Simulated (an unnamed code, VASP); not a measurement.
**As in VASP and in the unnamed code**

File POSCAR:

```
As
1.0
    3.7178974185      0.0000000000      0.0000000000
   -1.8589487092      3.2197936131      0.0000000000
    0.0000000000      0.0000000000     26.4156438000
As
2
Direct
    0.3333333333      0.6666666667      0.3212653415
    0.6666666667      0.3333333333      0.3718020711
```

Contents of INCAR.step1:

```
SYSTEM = As
ALGO = Normal ; DIPOL = 0.5 0.5 0.347
EDIFF = 1E-4 ; ENCUT = 520
GGA = PE ; IDIPOL = 3
ISMEAR = 0 ; LASPH = .True.
LCHARG = .False. ; LDIPOL = .True.
LREAL = .False. ; LWAVE = .True.
NBANDS = 12 ; NELM = 60
PREC = Accurate ; SIGMA = 0.01
```

Contents of INCAR.step2:

```
SYSTEM = As
ALGO = Normal ; DIPOL = 0.5 0.5 0.347
EDIFF = 1E-7 ; ENCUT = 520
IDIPOL = 3 ; ISIF = 2
ISMEAR = 0 ; ISTART = 1
LASPH = .True. ; LCHARG = .False.
LDIPOL = .True. ; LMIXTAU = .True.
LREAL = .False. ; LWAVE = .False.
METAGGA = R2SCAN ; NBANDS = 12
NELM = 60 ; PREC = Accurate
SIGMA = 0.01
```

Contents of KPOINTS:

```
k-points
0
Gamma
  12 12 1
  0 0 0
```

Input for the unnamed code:

```yaml
crystal:
  lattice:
    - [3.7178974185, 0.0, 0.0]
    - [-1.8589487092, 3.2197936131, 0.0]
    - [0.0, 0.0, 26.4156438]
  atoms:
    - { symbol: As, position: [0.3333333333, 0.6666666667, 0.3212653415] }
    - { symbol: As, position: [0.6666666667, 0.3333333333, 0.3718020711] }
  periodic: [true, true, false]
kpoints:
  mp_grid: { grid: [12, 12, 1] }
  band_path:
    path:
      - [0.0, 0.0, 0.0]
      - [0.5, 0.0, 0.0]
      - [0.3333333333, 0.3333333333, 0.0]
      - [-0.109375, 0.213542, 0.0]
    npoints: 1
hamiltonian:
  xc: r2scan
scf:
  occupations: { method: fixed }
  n_extra_bands: 4
output:
  forces: true
  stress: true
  eigenvalues: true
```

Change from the starting cell: hydrostatic strain +4.0%.

Alike in both runs: task single point; functional r2SCAN; k mesh 12 × 12 × 1; no spin polarisation.

```csv
,VASP,unnamed code
version,VASP 6.6.1,unnamed code
potentials or method,"VASP PAW PBE potentials, release 64 (As)","plane waves, PAW"
plane-wave cutoff (eV),520,500
occupations,"gaussian, width 0.01 eV",fixed
valence electrons in the cell,10,30
```

```tsv
	VASP	unnamed code	unnamed code less VASP
gap on the k mesh at the Fermi level (eV)	1.73	1.78	+0.049
rms of the force components (eV/Å)	0.031	0.000	-0.0311
```

VASP's potentials were made for PBE, not for r2SCAN. Atom by atom the forces differ by 0.031 eV/Å (rms over components). VASP's potentials hold 10 valence electrons a cell and the unnamed code's 30, so a difference there can come from the potentials and not from the codes.

Time and hardware:

|  | VASP | unnamed code |
| --- | --- | --- |
| wall time | not given | 7.3 s |
| run on | 1 core | 2 threads |
| processor | Intel Xeon 6975P-C (Granite Rapids) | AMD EPYC 7R13 (Zen 3) |
| launch command | `mpirun -np 1 vasp_std > vasp.out` | `dft run input.yaml --threads 2 --pin off --max-ram 20275MiB --backend cpu --events-out ev --progress --plain --runs-dir out` |

Each run was timed once on a shared host, so it is rough. A time includes anything else that the run computed. The unnamed code was a development build.
